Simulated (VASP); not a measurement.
# Mg in VASP: single point with r2SCAN

Aim: the single point of Mg with r2SCAN.

Program: VASP 6.6.1. These are calculated values, not measurements. Logs are shortened: lines on timing, memory, paths and dates and some standing lists are left out, and cuts for length are marked.

## Step 1: The cell of the first run

The cell holds a sublattice, 2 atoms: a = 5.732 Å, b = 5.732 Å, c = 4.366 Å, α = 90.00°, β = 90.00°, γ = 120.00°.

## Step 2: Single point, r2SCAN

The input, POSCAR:

```
Mg
1.0
    5.7324267039      0.0000000000      0.0000000000
   -2.8662133520      4.9644271510      0.0000000000
    0.0000000000      0.0000000000      4.3656397800
Mg
2
Direct
    0.6666666700      0.3333333300      0.7500000000
    0.3333333300      0.6666666700      0.2500000000
```

The input, INCAR.step1:

```
ALGO = Normal ; EDIFF = 1E-5
ENCUT = 580 ; GGA = PE
GGA_COMPAT = F ; ISMEAR = 0
LASPH = T ; LCHARG = F
LREAL = F ; LWAVE = T
NBANDS = 9 ; NELM = 120
PREC = Accurate ; SIGMA = 0.1
```

The input, INCAR.step2:

```
ALGO = Normal ; EDIFF = 1E-6
ENCUT = 580 ; GGA_COMPAT = F
ISIF = 2 ; ISMEAR = 0
ISTART = 1 ; LASPH = T
LCHARG = F ; LMIXTAU = T
LREAL = F ; LWAVE = F
METAGGA = R2SCAN ; NBANDS = 9
NELM = 120 ; PREC = Accurate
SIGMA = 0.1
```

The input, KPOINTS:

```
k-points
0
Gamma
  9 9 8
```

Potentials or basis: VASP PAW PBE potentials, release 64 (Mg).

The run is started by

```sh
> cat potpaw_PBE.64/Mg/POTCAR > POTCAR
> cp INCAR.step1 INCAR
> mpirun -np 1 vasp_std > vasp.out
> cp INCAR.step2 INCAR
> mpirun -np 1 vasp_std > vasp.out
```

OUTCAR:

```text
EDIFF = 1E-6
   ENCUT = 580
   ISIF = 2
   ISMEAR = 0
   ISTART = 1
   LASPH = T
   LREAL = F
   METAGGA = R2SCAN
   NELM = 120
   PREC = Accurate

 ion  position               nearest neighbor table
   1  0.667  0.333  0.750-
   2  0.333  0.667  0.250-

  LATTYP: Found a hexagonal cell.
 ALAT       =     5.7324267039
 C/A-ratio  =     0.7615692281

  Lattice vectors:

 A1 = (   5.7324267039,   0.0000000000,   0.0000000000)
 A2 = (  -2.8662133520,   4.9644271510,   0.0000000000)
 A3 = (   0.0000000000,   0.0000000000,   4.3656397800)

Analysis of symmetry for initial positions (statically):
=====================================================================
 Subroutine PRICEL returns:
 Original cell was already a primitive cell.

 Routine SETGRP: Setting up the symmetry group for a
 hexagonal supercell.

 Subroutine GETGRP returns: Found 24 space group operations
 (whereof 12 operations were pure point group operations)
 out of a pool of 24 trial point group operations.

The static configuration has the point symmetry D_3d.
 The point group associated with its full space group is D_6h.

Analysis of symmetry for dynamics (positions and initial velocities):
=====================================================================
 Subroutine PRICEL returns:
 Original cell was already a primitive cell.

 Routine SETGRP: Setting up the symmetry group for a
 hexagonal supercell.

 Subroutine GETGRP returns: Found 24 space group operations
 (whereof 12 operations were pure point group operations)
 out of a pool of 24 trial point group operations.

The dynamic configuration has the point symmetry D_3d.
 The point group associated with its full space group is D_6h.

 Subroutine INISYM returns: Found 24 space group operations
 (whereof 12 operations are pure point group operations),
 and found     1 'primitive' translations

----------------------------------------------------------------------------------------

                                     Primitive cell

  volume of cell :     124.2383

  direct lattice vectors                    reciprocal lattice vectors
     5.732426704  0.000000000  0.000000000     0.174446190  0.100716555  0.000000000
    -2.866213352  4.964427151  0.000000000     0.000000000  0.201433110  0.000000000
     0.000000000  0.000000000  4.365639780     0.000000000  0.000000000  0.229061501

  length of vectors
     5.732426704  5.732426704  4.365639780     0.201433110  0.201433110  0.229061501

  position of ions in fractional coordinates (direct lattice)
     0.666666670  0.333333330  0.750000000
     0.333333330  0.666666670  0.250000000

  ion indices of the primitive-cell ions
   primitive index   ion index
                 1           1
                 2           2

----------------------------------------------------------------------------------------

 KPOINTS: k-points

Automatic generation of k-mesh.
 Grid dimensions read from file:
 generate k-points for:    9    9    8

 Generating k-lattice:

  Cartesian coordinates                     Fractional coordinates (reciprocal lattice)
     0.019382910  0.011190728  0.000000000     0.111111111 -0.000000000  0.000000000
     0.000000000  0.022381457  0.000000000     0.000000000  0.111111111  0.000000000
     0.000000000  0.000000000  0.028632688     0.000000000  0.000000000  0.125000000

  Length of vectors
     0.022381457  0.022381457  0.028632688

  Shift w.r.t. Gamma in fractional coordinates (k-lattice)
     0.000000000  0.000000000  0.000000000

 Subroutine IBZKPT returns following result:
 ===========================================

 Found     60 irreducible k-points:

 Following reciprocal coordinates:
            Coordinates               Weight
  0.000000  0.000000  0.000000      1.000000
  0.111111  0.000000  0.000000      6.000000
  0.222222 -0.000000  0.000000      6.000000
  0.333333  0.000000  0.000000      6.000000
  0.444444 -0.000000  0.000000      6.000000
  0.111111  0.111111  0.000000      6.000000
[... 16 lines left out ...]
  0.333333  0.222222  0.125000     24.000000
  0.333333  0.333333  0.125000      4.000000
 [... further k-points ...]
   k-points           NKPTS =     60   k-points in BZ     NKDIM =     60   number of bands    NBANDS=      9
   number of dos      NEDOS =    301   number of ions     NIONS =      2
   total plane-waves  NPLWV =  82944
   dimension x,y,z NGX =    48 NGY =   48 NGZ =   36
   dimension x,y,z NGXF=    96 NGYF=   96 NGZF=   72
   ions per type =               2
   NGX,Y,Z   is equivalent  to a cutoff of  13.92, 13.92, 13.71 a.u.
   NGXF,Y,Z  is equivalent  to a cutoff of  27.84, 27.84, 27.42 a.u.
 SYSTEM =  unknown system
   PREC   = accura    normal or accurate (medium, high low for compatibility)
   ISTART =      1    job   : 0-new  1-cont  2-samecut
   ICHARG =      0    charge: 1-file 2-atom 10-const
   ISPIN  =      1    spin polarized calculation?
   LNONCOLLINEAR =      F non collinear calculations
   LSORBIT =      F    spin-orbit coupling
   LASPH  =      T    aspherical Exc in radial PAW
   ENCUT  =  580.0 eV  42.63 Ry    6.53 a.u.  11.26 11.26  8.57*2*pi/ulx,y,z
   NELM   =    120;   NELMIN=  2; NELMDL=  0     # of ELM steps
   EDIFF  = 0.1E-05   stopping-criterion for ELM
   LREAL  =      F    real-space projection
   EDIFFG = 0.1E-04   stopping-criterion for IOM
   NSW    =      0    number of steps for IOM
   IBRION =     -1    ionic relax: 0-MD 1-quasi-New 2-CG
   NFREE  =      0    steps in history (QN), initial steepest desc. (CG)
   ISIF   =      2    stress and relaxation
   ISYM   =      2    0-nonsym 1-usesym 2-fastsym
   POTIM  = 0.5000    time-step for ionic-motion
   TEBEG  =    0.0;   TEEND  =   0.0 temperature during run
   PSTRESS=    0.0 pullay stress
   NELECT =       4.0000    total number of electrons
   NUPDOWN=      -1.0000    fix difference up-down
   EMIN   =  10.00;   EMAX   =-10.00  energy-range for DOS
   EFERMI =   0.00;   METHOD = LEGACY
   ISMEAR =     0;   SIGMA  =   0.10  broadening in eV -4-tet -1-fermi 0-gaus
   EFERMI_NEDOS =   21; number of points for ismear=-14 and -15
   IALGO  =     38    algorithm
   IMIX   =      4    mixing-type and parameters
     AMIX     =   0.40;   BMIX     =  1.00
     AMIX_MAG =   1.60;   BMIX_MAG =  1.00
  volume/ion in A,a.u.               =      62.12       419.20
  Fermi-wavevector in a.u.,A,eV,Ry     =   0.520806  0.984181  3.690435  0.271239
  Thomas-Fermi vector in A             =   1.538835
   LORBIT       =      0    0 simple, 1 ext, 2 COOP (PROOUT), +10 PAW based schemes
   METAGGA = R2SCAN    functional components
   LHFCALC =     F    Hartree Fock is set to
   AEXX    =    0.0000 exact exchange contribution
   IVDW    =     0    specifies the selected vdW correction
   LEPSILON=     F    determine dielectric tensor
   LRPA    =     F    only Hartree local field effects (RPA)
 non-spin polarized calculation
 Gauss-broadening in eV      SIGMA  =   0.10
  energy-cutoff  :      580.00
  volume of cell :      124.24
 maximum number of plane-waves:      3978
 NGX is ok and might be reduce to    48

 number of electron       4.0000000 magnetization

 Free energy of the ion-electron system (eV)
  ---------------------------------------------------
  ext. energy  EPLUGINS =         0.00000000
  ---------------------------------------------------
  free energy    TOTEN  =        -6.00033059 eV

  energy without entropy =       -5.99469211  energy(sigma->0) =       -5.99751135

 E-fermi :  -0.8196     XC(G=0):  -5.9516

 val. band max:       -0.8829125902   @ k =   0.3333   0.2222   0.1250
 cond. band min:      -0.7657327213   @ k =   0.4444   0.1111   0.5000
 fundamental gap:      0.1171798689
 Fermi energy:        -0.8195637231

 k-point     1 :       0.0000    0.0000    0.0000
  band No.  band energies     occupation
      1      -5.0042      2.00000
      2       0.5067      0.00000
      3       0.7538      0.00000
      4       0.7538      0.00000
      5       2.5223      0.00000
      6       2.5223      0.00000
      7       2.8372      0.00000
      8       4.0794      0.00000
      9       4.3643      0.00000

 k-point     2 :       0.1111    0.0000    0.0000
  band No.  band energies     occupation
      1      -4.9319      2.00000
      2      -0.3690      0.00000
      3       0.5885      0.00000
      4       1.4129      0.00000
      5       2.5082      0.00000
      6       2.8329      0.00000
      7       2.9026      0.00000
      8       4.1678      0.00000
      9       4.8593      0.00000

 k-point     3 :       0.2222   -0.0000    0.0000
  band No.  band energies     occupation
      1      -4.7181      2.00000
      2      -1.3290      2.00000
      3       0.2904      0.00000
      4       1.3878      0.00000
      5       3.0953      0.00000
      6       3.1659      0.00000
      7       3.5617      0.00000
      8       4.4475      0.00000
      9       5.8806      0.00000

 k-point     4 :       0.3333    0.0000    0.0000
  band No.  band energies     occupation
      1      -4.3781      2.00000
      2      -2.1896      2.00000
      3       0.0473      0.00000
      4       1.1302      0.00000
      5       3.3988      0.00000
      6       4.0893      0.00000
      7       4.4988      0.00000
      8       4.9846      0.00000
      9       5.3843      0.00000
[... 205 lines left out ...]
 k-point    22 :       0.2222    0.2222    0.1250
  band No.  band energies     occupation
      1      -4.0439      2.00000
      2      -2.3002      2.00000
      3      -0.6071      0.00266
      4       2.0973      0.00000
      5       2.9498      0.00000
      6       3.0549      0.00000
      7       3.8884      0.00000
      8       5.1459      0.00000
      9       6.4306      0.00000

 k-point    23 :       0.3333    0.2222    0.1250
  band No.  band energies     occupation
      1      -3.6420      2.00000
      2      -2.8389      2.00000
      3      -0.8829      1.62969
      4       2.4280      0.00000
      5       2.9559      0.00000
      6       3.3026      0.00000
      7       4.1881      0.00000
      8       5.0580      0.00000
      9       5.4769      0.00000

 k-point    24 :       0.3333    0.3333    0.1250
  band No.  band energies     occupation
      1      -3.2382      2.00000
      2      -3.2382      2.00000
      3      -1.0926      1.99989
      4       2.8832      0.00000
      5       2.8832      0.00000
      6       4.0387      0.00000
      7       4.0387      0.00000
      8       4.3527      0.00000
      9       4.8941      0.00000

 [... further k-points ...]

------------------------ aborting loop because EDIFF is reached ----------------------------------------

  FORCE on cell =-STRESS in cart. coord.  units (eV):
  Direction    XX          YY          ZZ          XY          YZ          ZX
  --------------------------------------------------------------------------------------
  -------------------------------------------------------------------------------------
  Total       -2.0225848     -2.0225848     -2.9731448      0.0000000      0.0000000      0.0000000
  in kB      -26.0832535    -26.0832535    -38.3416766      0.0000000      0.0000000      0.0000000
  external PRESSURE =     -30.1693945 kB  Pullay stress =       0.0000000 kB

 VOLUME and BASIS-vectors are now :
 -----------------------------------------------------------------------------
  energy-cutoff  :      580.00
  volume of cell :      124.24
      direct lattice vectors                 reciprocal lattice vectors
     5.732426704  0.000000000  0.000000000     0.174446190  0.100716555  0.000000000
    -2.866213352  4.964427151  0.000000000     0.000000000  0.201433110  0.000000000
     0.000000000  0.000000000  4.365639780     0.000000000  0.000000000  0.229061501

 POSITION                                       TOTAL-FORCE (eV/Angst)
 -----------------------------------------------------------------------------------
      2.86621      1.65481      3.27423         0.000000      0.000000      0.000000
     -0.00000      3.30962      1.09141        -0.000000     -0.000000      0.000000
 -----------------------------------------------------------------------------------
    total drift:                                0.000000     -0.000000     -0.000000

  FREE ENERGIE OF THE ION-ELECTRON SYSTEM (eV)
  ---------------------------------------------------
  free  energy   TOTEN  =        -6.0003305929 eV

  energy  without entropy=       -5.9946921140  energy(sigma->0) =       -5.99751135
```

It took 4.2 min on 1 thread of Intel Xeon 8481C, shared host; peak memory 0.34 GiB.

Results:

- Free energy: -6.0003 eV
- Pressure: -3.0 GPa
- Band gap on the k mesh: zero (bands 2 and 3 overlap by 1.73 eV)

Stress tensor (GPa, compression positive):
```
-2.61  0.00  0.00
 0.00 -2.61  0.00
 0.00  0.00 -3.83
```

Caveat: the PAW data sets were made with another functional, which shifts forces and pressure a little.

The gap in the log of VASP goes by the Fermi energy; the results here count the filled bands.